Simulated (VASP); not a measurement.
# Zn (P6_3/mmc) in VASP: notebook

The runs below take Zn through relaxation of cell and atoms, single point, with PBEsol.

All numbers are computed with VASP 6.6.1; they aren't measurements. Logs are shortened: lines on timing, memory, paths and dates and some standing lists are left out, and cuts for length are marked.

### 1 The cell of the first run

Symmetry: P6_3/mmc, No. 194, hexagonal system. Conventional cell: a = 2.593 Å, b = 2.593 Å, c = 4.895 Å, α = 90.00°, β = 90.00°, γ = 120.00°. Zn (site symmetry -6m2) has 12 Zn at 2.59 to 2.87 Å within 3.4 Å.

### 2 Relaxation of cell and atoms, PBEsol

Contents of INCAR:

```
SYSTEM = Zn
ALGO = Fast
EDIFF = 1E-6
EDIFFG = -0.001
ENCUT = 600
GGA = PS
IBRION = 2
ISIF = 3
ISMEAR = -1
LASPH = .TRUE.
LCHARG = .FALSE.
LREAL = .FALSE.
LWAVE = .FALSE.
NELM = 80
NSW = 80
PREC = Accurate
SIGMA = 0.15
```

Contents of KPOINTS:

```
k-points
0
G
  18 18 8
  0 0 0
```

Contents of POSCAR:

```
Zn
1.0
    2.5926807881      0.0000000000      0.0000000000
   -1.2963403940      2.2453274264      0.0000000000
    0.0000000000      0.0000000000      4.8950671796
Zn
2
Direct
    0.3333333333      0.6666666667      0.2500000000
    0.6666666667      0.3333333333      0.7500000000
```

Potentials or basis: VASP PAW PBE potentials, release 64 (Zn).

On the command line:

```sh
$ cat potpaw_PBE.64/Zn/POTCAR > POTCAR
$ mpirun -np 1 vasp_std > vasp.out
```

OUTCAR:

```text
SYSTEM = Zn
   EDIFF = 1E-6
   EDIFFG = -0.001
   ENCUT = 600
   GGA = PS
   IBRION = 2
   ISIF = 3
   ISMEAR = -1
   LASPH = .TRUE.
   LREAL = .FALSE.
   NELM = 80
   NSW = 80
   PREC = Accurate

 ion  position               nearest neighbor table
   1  0.333  0.667  0.250-   2 2.87   2 2.87   2 2.87   2 2.87   2 2.87   2 2.87
   2  0.667  0.333  0.750-   1 2.87   1 2.87   1 2.87   1 2.87   1 2.87   1 2.87

  LATTYP: Found a hexagonal cell.
 ALAT       =     2.5926807881
 C/A-ratio  =     1.8880331131

  Lattice vectors:

 A1 = (   2.5926807881,   0.0000000000,   0.0000000000)
 A2 = (  -1.2963403940,   2.2453274264,   0.0000000000)
 A3 = (   0.0000000000,   0.0000000000,   4.8950671796)

Analysis of symmetry for initial positions (statically):
=====================================================================
 Subroutine PRICEL returns:
 Original cell was already a primitive cell.

 Routine SETGRP: Setting up the symmetry group for a
 hexagonal supercell.

 Subroutine GETGRP returns: Found 24 space group operations
 (whereof 12 operations were pure point group operations)
 out of a pool of 24 trial point group operations.

The static configuration has the point symmetry D_3d.
 The point group associated with its full space group is D_6h.

Analysis of symmetry for dynamics (positions and initial velocities):
=====================================================================
 Subroutine PRICEL returns:
 Original cell was already a primitive cell.

 Routine SETGRP: Setting up the symmetry group for a
 hexagonal supercell.

 Subroutine GETGRP returns: Found 24 space group operations
 (whereof 12 operations were pure point group operations)
 out of a pool of 24 trial point group operations.

The dynamic configuration has the point symmetry D_3d.
 The point group associated with its full space group is D_6h.

 Subroutine INISYM returns: Found 24 space group operations
 (whereof 12 operations are pure point group operations),
 and found     1 'primitive' translations

----------------------------------------------------------------------------------------

                                     Primitive cell

  volume of cell :      28.4962

  direct lattice vectors                    reciprocal lattice vectors
     2.592680788  0.000000000  0.000000000     0.385701165  0.222684671  0.000000000
[... 103 lines left out ...]
   IALGO  =     68    algorithm
   IMIX   =      4    mixing-type and parameters
     AMIX     =   0.40;   BMIX     =  1.00
     AMIX_MAG =   1.60;   BMIX_MAG =  1.00
  volume/ion in A,a.u.               =      14.25        96.15
  Fermi-wavevector in a.u.,A,eV,Ry     =   1.546024  2.921561 32.520495  2.390189
  Thomas-Fermi vector in A             =   2.651319
   LORBIT       =      0    0 simple, 1 ext, 2 COOP (PROOUT), +10 PAW based schemes
   GGA     = PS    functional components
   LHFCALC =     F    Hartree Fock is set to
   AEXX    =    0.0000 exact exchange contribution
   IVDW    =     0    specifies the selected vdW correction
   LEPSILON=     F    determine dielectric tensor
   LRPA    =     F    only Hartree local field effects (RPA)
 conjugate gradient relaxation of ions
 non-spin polarized calculation
 RMM-DIIS sequential band-by-band and
  energy-cutoff  :      600.00
  volume of cell :       28.50
 maximum number of plane-waves:       963
 NGX is ok and might be reduce to    24

--------------------------------------- Ionic step        1  -------------------------------------------

 number of electron      24.0000001 magnetization

 Free energy of the ion-electron system (eV)
  ---------------------------------------------------
  ext. energy  EPLUGINS =         0.00000000
  ---------------------------------------------------
  free energy    TOTEN  =        -3.18496534 eV

  energy without entropy =       -3.15653031  energy(sigma->0) =       -3.17074782

------------------------ aborting loop because EDIFF is reached ----------------------------------------

  FORCE on cell =-STRESS in cart. coord.  units (eV):
  Direction    XX          YY          ZZ          XY          YZ          ZX
  --------------------------------------------------------------------------------------
  -------------------------------------------------------------------------------------
  Total        0.1511043      0.1511043     -0.0181748      0.0000000      0.0000000      0.0000000
  in kB        8.4957188      8.4957188     -1.0218656      0.0000000      0.0000000      0.0000000
  external PRESSURE =       5.3231907 kB  Pullay stress =       0.0000000 kB
[... 89 lines left out ...]
  FREE ENERGIE OF THE ION-ELECTRON SYSTEM (eV)
  ---------------------------------------------------
  free  energy   TOTEN  =        -3.1853360251 eV

  energy  without entropy=       -3.1558173131  energy(sigma->0) =       -3.17057667

[... ionic steps 4 to 37 ...]

--------------------------------------- Ionic step       38  -------------------------------------------

 number of electron      23.9999996 magnetization

------------------------ aborting loop because EDIFF is reached ----------------------------------------
[... 67 lines left out ...]
--------------------------------------- Ionic step       40  -------------------------------------------

 number of electron      23.9999996 magnetization

 Free energy of the ion-electron system (eV)
  ---------------------------------------------------
  ext. energy  EPLUGINS =         0.00000000
  ---------------------------------------------------
  free energy    TOTEN  =        -3.18597711 eV

  energy without entropy =       -3.15584571  energy(sigma->0) =       -3.17091141

 E-fermi :   3.4709     XC(G=0): -12.0381

 val. band max:        3.4660317489   @ k =   0.1667   0.1111   0.1250
 cond. band min:       3.4800853403   @ k =   0.3333   0.3333   0.0000
 fundamental gap:      0.0140535914
 Fermi energy:         3.4709059311

 k-point     1 :       0.0000    0.0000    0.0000
  band No.  band energies     occupation
      1      -7.5326      2.00000
      2      -5.4928      2.00000
      3      -4.6820      2.00000
      4      -4.4225      2.00000
      5      -4.4225      2.00000
      6      -4.3654      2.00000
[... 433 lines left out ...]
      3      -4.9402      2.00000
      4      -4.4259      2.00000
      5      -4.2870      2.00000
      6      -4.2688      2.00000
[... 8 lines left out ...]
     15       9.2188      0.00000
     16      10.4285      0.00000

 [... further k-points ...]
[... 5 lines left out ...]
  --------------------------------------------------------------------------------------
  -------------------------------------------------------------------------------------
  Total        0.0007660      0.0007660     -0.0001632      0.0000000      0.0000000      0.0000000
  in kB        0.0429921      0.0429921     -0.0091623      0.0000000      0.0000000      0.0000000
  external PRESSURE =       0.0256073 kB  Pullay stress =       0.0000000 kB
[... 17 lines left out ...]
  FREE ENERGIE OF THE ION-ELECTRON SYSTEM (eV)
  ---------------------------------------------------
  free  energy   TOTEN  =        -3.1859771145 eV

  energy  without entropy=       -3.1558457082  energy(sigma->0) =       -3.17091141

 reached required accuracy - stopping structural energy minimisation
```

It took 8.4 min on 1 thread of Intel Xeon 6975P-C (Granite Rapids), shared host; peak memory 0.24 GiB.

What came out:

* Free energy: -3.1860 eV
* Relaxed volume: 14.27 Å³/atom
* Relaxed cell: a = 2.608 Å, b = 2.608 Å, c = 4.845 Å, α = 90.00°, β = 90.00°, γ = 120.00°
* Space group after relaxing (to 0.1 Å): P6_3/mmc (No. 194)
* Energy gained by relaxing: 0.5 meV/atom
* Ionic steps: 40
* Pressure after relaxing: 0.0 GPa
* Band gap on the k mesh: zero (bands 12 and 13 overlap by 4.65 eV)

Step by step:
```csv
step,energy change (eV),largest force (eV/Å),pressure (GPa),volume (Å³)
1,0.0000,0.0000,0.53,28.50
2,-0.0005,0.0000,0.10,28.69
3,-0.0004,0.0000,-0.49,28.78
4,-0.0005,0.0000,-0.36,28.73
5,-0.0005,0.0000,-0.43,28.71
6,-0.0005,0.0000,-0.35,28.70
7,-0.0005,0.0000,-0.14,28.70
8,-0.0007,0.0000,-0.24,28.66
9,-0.0009,0.0000,-0.06,28.56
10,-0.0006,0.0000,0.22,28.35
11,-0.0010,0.0000,0.17,28.50
12,-0.0010,0.0000,0.06,28.53
13,-0.0010,0.0000,0.21,28.56
14,-0.0008,0.0000,-0.30,28.66
15,-0.0010,0.0000,-0.24,28.59
16,-0.0010,0.0000,-0.32,28.57
17,-0.0010,0.0000,-0.20,28.56
18,-0.0010,0.0000,-0.12,28.56
19,-0.0010,0.0000,-0.03,28.56
20,-0.0010,0.0000,-0.22,28.54
21,-0.0009,0.0000,0.16,28.49
22,-0.0010,0.0000,0.35,28.52
23,-0.0010,0.0000,0.17,28.54
24,-0.0010,0.0000,-0.10,28.54
25,-0.0010,0.0000,0.09,28.54
26,-0.0010,0.0000,-0.08,28.54
27,-0.0010,0.0000,-0.04,28.52
28,-0.0010,0.0000,0.00,28.50
29,-0.0010,0.0000,0.10,28.50
30,-0.0010,0.0000,-0.02,28.50
31,-0.0010,0.0000,0.13,28.50
32,-0.0010,0.0000,0.12,28.51
33,-0.0010,0.0000,0.11,28.55
34,-0.0009,0.0000,-0.23,28.61
35,-0.0010,0.0000,-0.31,28.57
36,-0.0010,0.0000,-0.15,28.55
37,-0.0010,0.0000,-0.05,28.55
38,-0.0010,0.0000,0.02,28.55
39,-0.0010,0.0000,-0.11,28.55
40,-0.0010,0.0000,0.00,28.55
```

Final structure:
```
Zn
1.0
     2.60823    0.00000    0.00000
    -1.30412    2.25880    0.00000
     0.00000    0.00000    4.84540
Zn
2
Direct
  0.33333 0.66667 0.25000
  0.66667 0.33333 0.75000
```

Levels at points of the mesh, in eV from the Fermi level:
| k point | band 8 | band 9 | band 10 | band 11 | band 12 | band 13 | band 14 | band 15 | band 16 |
| --- | --- | --- | --- | --- | --- | --- | --- | --- | --- |
| (0.00, 0.00, 0.00) | -7.46 | -7.46 | -7.23 | -7.23 | -4.05 | -3.06 | 14.10 | 17.82 | 18.20 |
| (0.50, 0.00, 0.00) | -7.24 | -7.03 | -7.01 | -3.12 | -2.27 | 2.70 | 3.53 | 4.41 | 5.79 |
| (0.00, 0.00, 0.50) | -7.89 | -7.32 | -7.32 | -7.32 | -7.32 | 4.70 | 4.70 | 19.57 | 19.57 |
| (0.50, 0.00, 0.50) | -7.26 | -7.02 | -7.02 | -2.15 | -2.15 | 0.19 | 0.19 | 10.47 | 10.47 |

Caveat: the PAW data sets were made with another functional, which shifts forces and pressure a little.

### 3 Single point, PBEsol

Contents of INCAR:

```
SYSTEM = Zn
ALGO = Normal ; EDIFF = 1E-6
ENCUT = 500 ; GGA = PS
GGA_COMPAT = .False. ; ISIF = 2
ISMEAR = 0 ; LASPH = .True.
LCHARG = .True. ; LELF = .True.
LREAL = .False. ; LVHAR = .True.
LWAVE = .False. ; NBANDS = 19
NELM = 120 ; PREC = Accurate
SIGMA = 0.1
```

Contents of KPOINTS:

```
k-points
0
Gamma
  15 15 7
  0 0 0
```

Contents of POSCAR:

```
Zn
1.0
    2.5926807947      0.0000000000      0.0000000000
   -1.2963403974      2.2453274321      0.0000000000
    0.0000000000      0.0000000000      4.8950670643
Zn
2
Direct
    0.3333333333      0.6666666667      0.2500000000
    0.6666666667      0.3333333333      0.7500000000
```

Potentials or basis: VASP PAW PBE potentials, release 64 (Zn).

On the command line:

```sh
$ cat potpaw_PBE.64/Zn/POTCAR > POTCAR
$ mpirun -np 1 vasp_std > vasp.out
```

OUTCAR:

```text
SYSTEM = Zn
   EDIFF = 1E-6
   ENCUT = 500
   GGA = PS
   ISIF = 2
   ISMEAR = 0
   LASPH = .True.
   LREAL = .False.
   NELM = 120
   PREC = Accurate

 ion  position               nearest neighbor table
   1  0.333  0.667  0.250-   2 2.87   2 2.87   2 2.87   2 2.87   2 2.87   2 2.87
   2  0.667  0.333  0.750-   1 2.87   1 2.87   1 2.87   1 2.87   1 2.87   1 2.87

  LATTYP: Found a hexagonal cell.
 ALAT       =     2.5926807947
 C/A-ratio  =     1.8880330638

  Lattice vectors:

 A1 = (   2.5926807947,   0.0000000000,   0.0000000000)
 A2 = (  -1.2963403974,   2.2453274321,   0.0000000000)
 A3 = (   0.0000000000,   0.0000000000,   4.8950670643)

Analysis of symmetry for initial positions (statically):
=====================================================================
 Subroutine PRICEL returns:
 Original cell was already a primitive cell.

 Routine SETGRP: Setting up the symmetry group for a
 hexagonal supercell.

 Subroutine GETGRP returns: Found 24 space group operations
 (whereof 12 operations were pure point group operations)
 out of a pool of 24 trial point group operations.

The static configuration has the point symmetry D_3d.
 The point group associated with its full space group is D_6h.

Analysis of symmetry for dynamics (positions and initial velocities):
=====================================================================
 Subroutine PRICEL returns:
 Original cell was already a primitive cell.

 Routine SETGRP: Setting up the symmetry group for a
 hexagonal supercell.

 Subroutine GETGRP returns: Found 24 space group operations
 (whereof 12 operations were pure point group operations)
 out of a pool of 24 trial point group operations.

The dynamic configuration has the point symmetry D_3d.
 The point group associated with its full space group is D_6h.

 Subroutine INISYM returns: Found 24 space group operations
 (whereof 12 operations are pure point group operations),
 and found     1 'primitive' translations

[... 111 lines left out ...]
   IALGO  =     38    algorithm
   IMIX   =      4    mixing-type and parameters
     AMIX     =   0.40;   BMIX     =  1.00
     AMIX_MAG =   1.60;   BMIX_MAG =  1.00
  volume/ion in A,a.u.               =      14.25        96.15
  Fermi-wavevector in a.u.,A,eV,Ry     =   1.546024  2.921561 32.520495  2.390189
  Thomas-Fermi vector in A             =   2.651319
   LORBIT       =      0    0 simple, 1 ext, 2 COOP (PROOUT), +10 PAW based schemes
   GGA     = PS    functional components
   LHFCALC =     F    Hartree Fock is set to
   AEXX    =    0.0000 exact exchange contribution
   IVDW    =     0    specifies the selected vdW correction
   LEPSILON=     F    determine dielectric tensor
   LRPA    =     F    only Hartree local field effects (RPA)
 non-spin polarized calculation
 Gauss-broadening in eV      SIGMA  =   0.10
  energy-cutoff  :      500.00
  volume of cell :       28.50
 maximum number of plane-waves:       738
 NGX is ok and might be reduce to    20

 number of electron      24.0000007 magnetization

 Free energy of the ion-electron system (eV)
  ---------------------------------------------------
  ext. energy  EPLUGINS =         0.00000000
  ---------------------------------------------------
  free energy    TOTEN  =        -3.17735070 eV

  energy without entropy =       -3.17563536  energy(sigma->0) =       -3.17649303

 E-fermi :   3.4943     XC(G=0): -12.0440

 val. band max:        3.4598457241   @ k =   0.3333   0.2667   0.4286
 cond. band min:       3.5607022441   @ k =   0.2000   0.0667   0.1429
 fundamental gap:      0.1008565200
 Fermi energy:         3.4942535279

 k-point     1 :       0.0000    0.0000    0.0000
  band No.  band energies     occupation
      1      -7.5395      2.00000
      2      -5.5317      2.00000
      3      -4.7089      2.00000
      4      -4.4270      2.00000
      5      -4.4270      2.00000
      6      -4.3741      2.00000
[... 505 lines left out ...]
      6      -4.2411      2.00000
[... 11 lines left out ...]
     18      13.8599      0.00000
     19      15.1620      0.00000

 [... further k-points ...]

------------------------ aborting loop because EDIFF is reached ----------------------------------------

  FORCE on cell =-STRESS in cart. coord.  units (eV):
  Direction    XX          YY          ZZ          XY          YZ          ZX
  --------------------------------------------------------------------------------------
  -------------------------------------------------------------------------------------
  Total        0.0119294      0.0119294      0.2454848     -0.0000000      0.0000000      0.0000000
  in kB        0.6707235      0.6707235     13.8021811     -0.0000000      0.0000000      0.0000000
  external PRESSURE =       5.0478761 kB  Pullay stress =       0.0000000 kB

 VOLUME and BASIS-vectors are now :
 -----------------------------------------------------------------------------
  energy-cutoff  :      500.00
  volume of cell :       28.50
      direct lattice vectors                 reciprocal lattice vectors
     2.592680795  0.000000000  0.000000000     0.385701164  0.222684671  0.000000000
    -1.296340397  2.245327432  0.000000000     0.000000000  0.445369342  0.000000000
     0.000000000  0.000000000  4.895067064     0.000000000  0.000000000  0.204287293

 POSITION                                       TOTAL-FORCE (eV/Angst)
 -----------------------------------------------------------------------------------
     -0.00000      1.49688      1.22377         0.000000      0.000000      0.000000
      1.29634      0.74844      3.67130        -0.000000     -0.000000      0.000000
 -----------------------------------------------------------------------------------
    total drift:                                0.000000     -0.000000      0.000000

  FREE ENERGIE OF THE ION-ELECTRON SYSTEM (eV)
  ---------------------------------------------------
  free  energy   TOTEN  =        -3.1773507007 eV

  energy  without entropy=       -3.1756353591  energy(sigma->0) =       -3.17649303
```

It took 36 s on 1 thread of Intel Xeon (Emerald Rapids), shared host; peak memory 0.17 GiB.

Results:

| Item | Value |
| --- | --- |
| Free energy | -3.1774 eV |
| Pressure | 0.5 GPa |
| Band gap on the k mesh | zero (bands 12 and 13 overlap by 4.90 eV) |

Levels at points of the mesh, in eV from the Fermi level:
| k point | band 9 | band 10 | band 11 | band 12 | band 13 | band 14 | band 15 | band 16 |
| --- | --- | --- | --- | --- | --- | --- | --- | --- |
| (0.00, 0.00, 0.00) | -7.46 | -7.25 | -7.25 | -4.15 | -3.26 | 13.54 | 17.37 | 18.56 |

Caveat: the PAW data sets were made with another functional, which shifts forces and pressure a little.

The gap in the log of VASP goes by the Fermi energy; the results here count the filled bands.